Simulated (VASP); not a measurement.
Write the native input for VASP 6.6.1 that does the following.

```yaml
Task: single point
Functional: PBE
Dispersion: D3(BJ)
Potentials_or_basis: VASP PAW PBE potentials, release 64 (Hf_pv, S, Se)
Cutoff: 400 eV
k_mesh: 9 × 9 × 1
Occupations: gaussian, width 0.02 eV
Spin: no spin polarisation
Dipole_correction: yes
Further_INCAR_settings: ALGO = Normal; EDIFF = 1e-06; NBANDS = 18; NELMDL = -8
```

The structure of HfSeS lies in POSCAR:

```
HfSeS
1.0
    3.8590000000      0.0000000000      0.0000000000
   -1.9295000000      3.3419920332      0.0000000000
    0.0000000000      0.0000000000     32.0000000000
Hf S Se
1 1 1
Direct
    0.0000000000      0.0000000000      0.5025899759
    0.3333333333      0.6666666667      0.5482681926
    0.6666666667      0.3333333333      0.4492994426
```

These files were run (other wordings do the same):

INCAR

```
SYSTEM = HfSeS
PREC     = Accurate       ! precision mode
ENCUT    = 400            ! plane-wave cutoff, eV
EDIFF    = 1E-6           ! SCF threshold, eV
ISMEAR   = 0              ! smearing method
SIGMA    = 0.02           ! smearing width, eV
LREAL    = .FALSE.        ! projectors in reciprocal space
LASPH    = .TRUE.         ! aspherical terms in the spheres
NELM     = 120            ! most SCF steps
ALGO     = Normal         ! electronic algorithm
ISIF     = 2              ! what is computed and relaxed
LWAVE    = .FALSE.        ! write WAVECAR
LCHARG   = .TRUE.         ! write CHGCAR
LDIPOL   = .TRUE.       
IDIPOL   = 3            
DIPOL    = 0.5 0.5 0.500
GGA      = PE             ! functional
IVDW     = 12             ! dispersion correction
LELF     = .TRUE.         ! ELF
LVHAR    = .TRUE.       
LVACPOTAV= .TRUE.       
NBANDS   = 18             ! bands
GGA_COMPAT= .FALSE.      
NELMDL   = -8
```

KPOINTS

```
Automatic mesh
0
G
  9 9 1
  0 0 0
```

Potentials or basis: VASP PAW PBE potentials, release 64 (Hf_pv, S, Se).

Command:

```console
$ cat potpaw_PBE.64/Hf_pv/POTCAR potpaw_PBE.64/S/POTCAR potpaw_PBE.64/Se/POTCAR > POTCAR
$ mpirun -np 1 vasp_std > vasp.out
```

It gave:

| Property | Result |
| --- | --- |
| Largest force | 1.406 eV/Å |
| Band gap on the k mesh | 0.95 eV (least direct gap 1.64 eV) |
| Dispersion energy per atom | -0.214 eV |

Caveat: spin-orbit coupling is left out, which moves the levels of the heavy elements.

It took 110 s on 1 thread of Intel Xeon 8481C, with other jobs on the host, peak memory 0.46 GiB.
